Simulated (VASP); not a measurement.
A run of VASP 6.6.1:

Contents of INCAR:

```
PREC = Accurate ; ENCUT = 500
EDIFF = 1E-6 ; ISMEAR = 1
SIGMA = 0.2 ; LREAL = F
LASPH = T ; NELM = 120
ALGO = Normal ; ISIF = 2
LWAVE = F ; LCHARG = F
GGA = PE ; NBANDS = 26
GGA_COMPAT = F
```

File KPOINTS:

```
Automatic mesh
0
Gamma
  6 6 4
```

The input POSCAR:

```
Ga2AsP
1.0
    3.9183897704      0.0000000000      0.0000000000
   -1.9591948852      3.3934250831      0.0000000000
    0.0000000000      0.0000000000      6.4588142234
P As Ga
1 1 2
Direct
    0.6666666667      0.3333333333     -0.0001326267
    0.3333333333      0.6666666667      0.4988408442
    0.6666666667      0.3333333333      0.6329185593
    0.3333333333      0.6666666667      0.1183732232
```

Potentials or basis: VASP PAW PBE potentials, release 64 (P, As, Ga_d).

Run with:

```bash
$ cat potpaw_PBE.64/P/POTCAR potpaw_PBE.64/As/POTCAR potpaw_PBE.64/Ga_d/POTCAR > POTCAR
$ mpirun -np 1 vasp_std > vasp.out
```

Hardware: 1 thread of Intel Xeon 8481C (shared host).

Q: How long does it take, and how much memory?

A: It took 39 s on 1 thread of Intel Xeon 8481C, on a shared host, peak memory 0.22 GiB. Counts: scf iterations 14, k points 24.
